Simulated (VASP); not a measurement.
Input of a VASP 6.6.1 run:

File INCAR:

```
SYSTEM = Ga3Mo
PREC = Accurate
ENCUT = 500
EDIFF = 1E-6
ISMEAR = 0
SIGMA = 0.2
LREAL = .FALSE.
LASPH = .TRUE.
NELM = 120
ALGO = Normal
ISIF = 2
LWAVE = .FALSE.
LCHARG = .FALSE.
GGA = PE
NBANDS = 34
GGA_COMPAT = .FALSE.
```

File KPOINTS:

```
regular mesh
0
G
  5 5 4
  0 0 0
```

Contents of POSCAR:

```
Ga3Mo
1.0
    5.2837510755      0.0000000035      0.0000000000
   -2.6418755408      4.5758626570      0.0000000000
    0.0000000000      0.0000000000      2.9892967671
Ga Mo
3 1
Direct
    0.5000000000      0.0000000000      0.5000000000
    0.0000000000      0.5000000000      0.5000000000
    0.5000000000      0.5000000000      0.5000000000
    0.0000000000      0.0000000000      0.5000000000
```

Potentials or basis: VASP PAW PBE potentials, release 64 (Ga_d, Mo_sv).

Command:

```sh
$ cat potpaw_PBE.64/Ga_d/POTCAR potpaw_PBE.64/Mo_sv/POTCAR > POTCAR
$ mpirun -np 1 vasp_std > vasp.out
```

(1) What does it give for the band gap on the k mesh?

(2) What does it give for the pressure?

## Answers

(1) zero (an odd number of electrons rules out a gap without spin polarisation).

(2) 0.3 GPa.

Caveat: the k points lie up to 0.53 Å⁻¹ apart, too coarse for converged energies and pressures of a metal.

The PBE single point behind this (4 atoms in its input) took 23 s (wall time) on one MPI rank of Intel Xeon 8481C. The host was shared, so the time is rough.
